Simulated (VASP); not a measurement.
Sc2AlN2: relaxation of cell and atoms with PBE

Crystal: Sc2AlN2.

```
Sc Al N
1.0
     4.91597    0.00000    0.00000
    -2.45799    4.25736    0.00000
     0.00000    0.00000    3.76846
Sc Al N
2 1 2
Direct
  0.00000 0.00000 0.50000
  0.33333 0.66667 0.00000
  0.66667 0.33333 0.00000
  0.33333 0.66667 0.50000
  0.66667 0.33333 0.50000
```

The cell was generated, and may not be a known phase.

```yaml
Program: VASP 6.6.1
Task: relaxation of cell and atoms
Functional: PBE
Potentials_or_basis: VASP PAW PBE potentials, release 64 (Sc_sv, Al, N)
Cutoff: 600 eV
k_mesh: 4 × 4 × 4
Occupations: gaussian, width 0.2 eV
Spin: no spin polarisation
Dipole_correction: no
Further_INCAR_settings: ALGO = Normal; EDIFF = 1e-07; IBRION = 2; EDIFFG = -0.08; NSW = 36; ISIF = 3
```

```
Relaxed volume                        : 15.36 Å³/atom
Relaxed cell                          : a = 4.770 Å, b = 4.770 Å, c = 3.897 Å, α = 90.00°, β = 90.00°, γ = 120.00°
Space group after relaxing (to 0.1 Å) : P-6m2 (No. 187)
Energy gained by relaxing             : 23.0 meV/atom
Ionic steps                           : 4
Pressure after relaxing               : -0.5 GPa
Band gap on the k mesh                : zero (an odd number of electrons rules out a gap without spin polarisation)
```

Stress tensor (GPa, compression positive):
```
-0.71  0.00  0.00
 0.00 -0.71  0.00
 0.00  0.00 -0.17
```

The path:
| step | energy change (eV) | largest force (eV/Å) | pressure (GPa) | volume (Å³) |
| --- | --- | --- | --- | --- |
| 1 | 0.0000 | 0.0000 | 0.86 | 78.87 |
| 2 | -0.0768 | 0.0000 | -3.48 | 79.77 |
| 3 | -0.0794 | 0.0000 | -2.84 | 79.62 |
| 4 | -0.1148 | 0.0000 | -0.53 | 76.78 |

Final structure:
```xyz
5
Lattice="4.7700 0.0000 0.0000 -2.3850 4.1309 0.0000 0.0000 0.0000 3.8966" Properties=species:S:1:pos:R:3 pbc="T T T"
Sc    4.7700    0.0000    1.9483
Sc    0.0000    2.7539    0.0000
Al    2.3850    1.3770    0.0000
N     0.0000    2.7539    1.9483
N     2.3850    1.3770    1.9483
```

Levels at points of the mesh, in eV from the Fermi level:
```
           k point  band 16  band 17  band 18  band 19  band 20  band 21
(0.00, 0.00, 0.00)    -1.16     0.17     1.61     1.62     1.72     1.77
(0.50, 0.00, 0.00)    -0.68    -0.36    -0.14     1.18     1.21     2.16
(0.00, 0.00, 0.50)    -1.06    -0.77    -0.77    -0.43     2.22     2.22
(0.50, 0.00, 0.50)    -1.17    -0.93    -0.33     0.50     1.67     1.69
```

Run time: 110 s on 1 thread of Intel Xeon 8481C, with other jobs on the host, peak memory 0.22 GiB.

Caveat: the k points lie up to 0.40 Å⁻¹ apart in the final cell, too coarse for converged energies and pressures of a metal.
